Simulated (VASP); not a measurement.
# CsI (Fm-3m) in VASP: single point with PBE

Aim: the single point of CsI with PBE.

Program: VASP 6.6.1. These are calculated values, not measurements. Logs are shortened: lines on timing, memory, paths and dates and some standing lists are left out, and cuts for length are marked.

## 1. The cell of the first run

The structure is cubic, space group Fm-3m (No. 225). The conventional cell has a = 7.810 Å, b = 7.810 Å, c = 7.810 Å, α = 90.00°, β = 90.00°, γ = 90.00°. Cs (site symmetry m-3m) has 6 I at 3.91 Å within 5.1 Å. I (site symmetry m-3m) has 6 Cs at 3.91 Å within 5.1 Å.

## 2. Single point, PBE

Input file INCAR:

```
PREC = Accurate ; ENCUT = 500
EDIFF = 1E-6 ; ISMEAR = 0
SIGMA = 0.05 ; LREAL = F
LASPH = T ; NELM = 120
ALGO = Normal ; ISIF = 2
LWAVE = F ; LCHARG = F
GGA = PE ; NBANDS = 15
GGA_COMPAT = F
```

Input file KPOINTS:

```
Automatic mesh
0
Gamma
  6 6 6
```

Input file POSCAR:

```
CsI
1.0
    0.0000000000      3.9050812520      3.9050812520
    3.9050812520      0.0000000000      3.9050812520
    3.9050812520      3.9050812520      0.0000000000
Cs I
1 1
Direct
    0.0000000000      0.0000000000      0.0000000000
    0.5000000000      0.5000000000      0.5000000000
```

Potentials or basis: VASP PAW PBE potentials, release 64 (Cs_sv, I).

On the command line:

```console
$ cat potpaw_PBE.64/Cs_sv/POTCAR potpaw_PBE.64/I/POTCAR > POTCAR
$ mpirun -np 1 vasp_std > vasp.out
```

OUTCAR:

```text
PREC = Accurate
   ENCUT = 500
   EDIFF = 1E-6
   ISMEAR = 0
   LREAL = F
   LASPH = T
   NELM = 120
   ISIF = 2
   GGA = PE

 ion  position               nearest neighbor table
   1  0.000  0.000  0.000-
   2  0.500  0.500  0.500-

  LATTYP: Found a face centered cubic cell.
 ALAT       =     7.8101625040

  Lattice vectors:

 A1 = (   0.0000000000,   3.9050812520,   3.9050812520)
 A2 = (   3.9050812520,   0.0000000000,   3.9050812520)
 A3 = (   3.9050812520,   3.9050812520,   0.0000000000)

Analysis of symmetry for initial positions (statically):
=====================================================================
 Subroutine PRICEL returns:
 Original cell was already a primitive cell.

 Routine SETGRP: Setting up the symmetry group for a
 face centered cubic supercell.

 Subroutine GETGRP returns: Found 48 space group operations
 (whereof 48 operations were pure point group operations)
 out of a pool of 48 trial point group operations.

The static configuration has the point symmetry O_h .

Analysis of symmetry for dynamics (positions and initial velocities):
=====================================================================
 Subroutine PRICEL returns:
 Original cell was already a primitive cell.

 Routine SETGRP: Setting up the symmetry group for a
 face centered cubic supercell.

 Subroutine GETGRP returns: Found 48 space group operations
 (whereof 48 operations were pure point group operations)
 out of a pool of 48 trial point group operations.

The dynamic configuration has the point symmetry O_h .

 Subroutine INISYM returns: Found 48 space group operations
 (whereof 48 operations are pure point group operations),
 and found     1 'primitive' translations

----------------------------------------------------------------------------------------

                                     Primitive cell

  volume of cell :     119.1023

  direct lattice vectors                    reciprocal lattice vectors
     0.000000000  3.905081252  3.905081252    -0.128038309  0.128038309  0.128038309
     3.905081252  0.000000000  3.905081252     0.128038309 -0.128038309  0.128038309
     3.905081252  3.905081252  0.000000000     0.128038309  0.128038309 -0.128038309

  length of vectors
     5.522618869  5.522618869  5.522618869     0.221768856  0.221768856  0.221768856

  position of ions in fractional coordinates (direct lattice)
     0.000000000  0.000000000  0.000000000
     0.500000000  0.500000000  0.500000000

  ion indices of the primitive-cell ions
   primitive index   ion index
                 1           1
                 2           2

----------------------------------------------------------------------------------------

 KPOINTS: Automatic mesh

Automatic generation of k-mesh.
 Grid dimensions read from file:
 generate k-points for:    6    6    6

 Generating k-lattice:

  Cartesian coordinates                     Fractional coordinates (reciprocal lattice)
    -0.021339718  0.021339718  0.021339718     0.166666667  0.000000000  0.000000000
     0.021339718 -0.021339718  0.021339718     0.000000000  0.166666667  0.000000000
     0.021339718  0.021339718 -0.021339718     0.000000000  0.000000000  0.166666667

  Length of vectors
     0.036961476  0.036961476  0.036961476

  Shift w.r.t. Gamma in fractional coordinates (k-lattice)
     0.000000000  0.000000000  0.000000000

 Subroutine IBZKPT returns following result:
 ===========================================

 Found     16 irreducible k-points:

 Following reciprocal coordinates:
            Coordinates               Weight
  0.000000  0.000000  0.000000      1.000000
  0.166667  0.000000  0.000000      8.000000
  0.333333  0.000000  0.000000      8.000000
  0.500000  0.000000  0.000000      4.000000
  0.166667  0.166667  0.000000      6.000000
  0.333333  0.166667  0.000000     24.000000
[... 8 lines left out ...]
 -0.333333  0.333333  0.166667     24.000000
 -0.333333  0.500000  0.166667     12.000000
   k-points           NKPTS =     16   k-points in BZ     NKDIM =     16   number of bands    NBANDS=     15
   number of dos      NEDOS =    301   number of ions     NIONS =      2
   total plane-waves  NPLWV =  64000
   dimension x,y,z NGX =    40 NGY =   40 NGZ =   40
   dimension x,y,z NGXF=    80 NGYF=   80 NGZF=   80
   ions per type =               1   1
   NGX,Y,Z   is equivalent  to a cutoff of  12.04, 12.04, 12.04 a.u.
   NGXF,Y,Z  is equivalent  to a cutoff of  24.08, 24.08, 24.08 a.u.
 SYSTEM =  unknown system
   PREC   = accura    normal or accurate (medium, high low for compatibility)
   ISTART =      0    job   : 0-new  1-cont  2-samecut
   ICHARG =      2    charge: 1-file 2-atom 10-const
   ISPIN  =      1    spin polarized calculation?
   LNONCOLLINEAR =      F non collinear calculations
   LSORBIT =      F    spin-orbit coupling
   LASPH  =      T    aspherical Exc in radial PAW
   ENCUT  =  500.0 eV  36.75 Ry    6.06 a.u.  10.07 10.07 10.07*2*pi/ulx,y,z
   NELM   =    120;   NELMIN=  2; NELMDL= -5     # of ELM steps
   EDIFF  = 0.1E-05   stopping-criterion for ELM
   LREAL  =      F    real-space projection
   EDIFFG = 0.1E-04   stopping-criterion for IOM
   NSW    =      0    number of steps for IOM
   IBRION =     -1    ionic relax: 0-MD 1-quasi-New 2-CG
   NFREE  =      0    steps in history (QN), initial steepest desc. (CG)
   ISIF   =      2    stress and relaxation
   ISYM   =      2    0-nonsym 1-usesym 2-fastsym
   POTIM  = 0.5000    time-step for ionic-motion
   TEBEG  =    0.0;   TEEND  =   0.0 temperature during run
   PSTRESS=    0.0 pullay stress
   NELECT =      16.0000    total number of electrons
   NUPDOWN=      -1.0000    fix difference up-down
   EMIN   =  10.00;   EMAX   =-10.00  energy-range for DOS
   EFERMI =   0.00;   METHOD = LEGACY
   ISMEAR =     0;   SIGMA  =   0.05  broadening in eV -4-tet -1-fermi 0-gaus
   EFERMI_NEDOS =   21; number of points for ismear=-14 and -15
   IALGO  =     38    algorithm
   IMIX   =      4    mixing-type and parameters
     AMIX     =   0.40;   BMIX     =  1.00
     AMIX_MAG =   1.60;   BMIX_MAG =  1.00
  volume/ion in A,a.u.               =      59.55       401.87
  Fermi-wavevector in a.u.,A,eV,Ry     =   0.838445  1.584432  9.564767  0.702991
  Thomas-Fermi vector in A             =   1.952501
   LORBIT       =      0    0 simple, 1 ext, 2 COOP (PROOUT), +10 PAW based schemes
   GGA     = PE    functional components
   LHFCALC =     F    Hartree Fock is set to
   AEXX    =    0.0000 exact exchange contribution
   IVDW    =     0    specifies the selected vdW correction
   LEPSILON=     F    determine dielectric tensor
   LRPA    =     F    only Hartree local field effects (RPA)
 non-spin polarized calculation
 Gauss-broadening in eV      SIGMA  =   0.05
  energy-cutoff  :      500.00
  volume of cell :      119.10
 maximum number of plane-waves:      3044
   NGX = 21   NGY = 21   NGZ = 21

 number of electron      15.9999997 magnetization

 Free energy of the ion-electron system (eV)
  ---------------------------------------------------
  ext. energy  EPLUGINS =         0.00000000
  ---------------------------------------------------
  free energy    TOTEN  =        -5.50630526 eV

  energy without entropy =       -5.50630526  energy(sigma->0) =       -5.50630526

 E-fermi :  -0.5201     XC(G=0):  -6.7253

 val. band max:       -0.7532258208   @ k =   0.0000   0.0000   0.0000
 cond. band min:       3.1420553524   @ k =   0.0000   0.0000   0.0000
 fundamental gap:      3.8952811733
 Fermi energy:        -0.5200786408

 k-point     1 :       0.0000    0.0000    0.0000
  band No.  band energies     occupation
      1     -20.7145      2.00000
      2     -10.9410      2.00000
      3      -7.5115      2.00000
      4      -7.5115      2.00000
      5      -7.5115      2.00000
      6      -0.7532      2.00000
      7      -0.7532      2.00000
      8      -0.7532      2.00000
      9       3.1421      0.00000
     10       4.9130      0.00000
     11       4.9130      0.00000
     12       4.9130      0.00000
     13       5.4617      0.00000
     14       5.4617      0.00000
     15       8.0724      0.00000

 k-point     2 :       0.1667    0.0000    0.0000
  band No.  band energies     occupation
      1     -20.7127      2.00000
      2     -10.9507      2.00000
      3      -7.5123      2.00000
      4      -7.5123      2.00000
      5      -7.5010      2.00000
      6      -0.9865      2.00000
      7      -0.8417      2.00000
      8      -0.8417      2.00000
      9       3.6656      0.00000
     10       4.8872      0.00000
     11       5.1686      0.00000
     12       5.1686      0.00000
     13       5.8289      0.00000
     14       5.8289      0.00000
     15       8.7839      0.00000

 k-point     3 :       0.3333    0.0000    0.0000
  band No.  band energies     occupation
      1     -20.7090      2.00000
      2     -10.9700      2.00000
      3      -7.5140      2.00000
      4      -7.5140      2.00000
      5      -7.4802      2.00000
      6      -1.3634      2.00000
      7      -1.0052      2.00000
      8      -1.0052      2.00000
      9       4.6655      0.00000
     10       5.1829      0.00000
     11       5.8808      0.00000
     12       5.8808      0.00000
     13       6.7635      0.00000
     14       6.7635      0.00000
     15       8.4608      0.00000
[... 199 lines left out ...]
 k-point    15 :      -0.3333    0.3333    0.1667
  band No.  band energies     occupation
      1     -20.7056      2.00000
      2     -10.9435      2.00000
      3      -7.5958      2.00000
      4      -7.5889      2.00000
      5      -7.4939      2.00000
      6      -1.2536      2.00000
      7      -1.0108      2.00000
      8      -1.0009      2.00000
      9       4.9920      0.00000
     10       5.1023      0.00000
     11       6.1838      0.00000
     12       6.1976      0.00000
     13       7.1480      0.00000
     14       7.8896      0.00000
     15       7.9543      0.00000

 k-point    16 :      -0.3333    0.5000    0.1667
  band No.  band energies     occupation
      1     -20.7051      2.00000
      2     -10.9261      2.00000
      3      -7.6454      2.00000
      4      -7.5984      2.00000
      5      -7.5141      2.00000
      6      -1.0952      2.00000
      7      -1.0165      2.00000
      8      -0.9204      2.00000
      9       4.3050      0.00000
     10       5.6576      0.00000
     11       5.7433      0.00000
     12       6.2717      0.00000
     13       7.0124      0.00000
     14       7.5738      0.00000
     15       8.3789      0.00000

------------------------ aborting loop because EDIFF is reached ----------------------------------------

  FORCE on cell =-STRESS in cart. coord.  units (eV):
  Direction    XX          YY          ZZ          XY          YZ          ZX
  --------------------------------------------------------------------------------------
  -------------------------------------------------------------------------------------
  Total        0.1269334      0.1269334      0.1269334      0.0000000      0.0000000     -0.0000000
  in kB        1.7075218      1.7075218      1.7075218      0.0000000      0.0000000     -0.0000000
  external PRESSURE =       1.7075218 kB  Pullay stress =       0.0000000 kB

 VOLUME and BASIS-vectors are now :
 -----------------------------------------------------------------------------
  energy-cutoff  :      500.00
  volume of cell :      119.10
      direct lattice vectors                 reciprocal lattice vectors
     0.000000000  3.905081252  3.905081252    -0.128038309  0.128038309  0.128038309
     3.905081252  0.000000000  3.905081252     0.128038309 -0.128038309  0.128038309
     3.905081252  3.905081252  0.000000000     0.128038309  0.128038309 -0.128038309

 POSITION                                       TOTAL-FORCE (eV/Angst)
 -----------------------------------------------------------------------------------
      0.00000      0.00000      0.00000        -0.000000     -0.000000     -0.000000
      3.90508      3.90508      3.90508         0.000000      0.000000      0.000000
 -----------------------------------------------------------------------------------
    total drift:                                0.000000     -0.000000     -0.000000

  FREE ENERGIE OF THE ION-ELECTRON SYSTEM (eV)
  ---------------------------------------------------
  free  energy   TOTEN  =        -5.5063052636 eV

  energy  without entropy=       -5.5063052636  energy(sigma->0) =       -5.50630526
```

Wall time 26 s (1 thread of Intel Xeon Platinum 8488C (Sapphire Rapids), shared host); peak memory 0.24 GiB.

What came out:

| Item | Value |
| --- | --- |
| Free energy | -5.5063 eV |
| Pressure | 0.2 GPa |
| Band gap on the k mesh | 3.90 eV |

Caveat: spin-orbit coupling is left out, which moves the levels of the heavy elements.
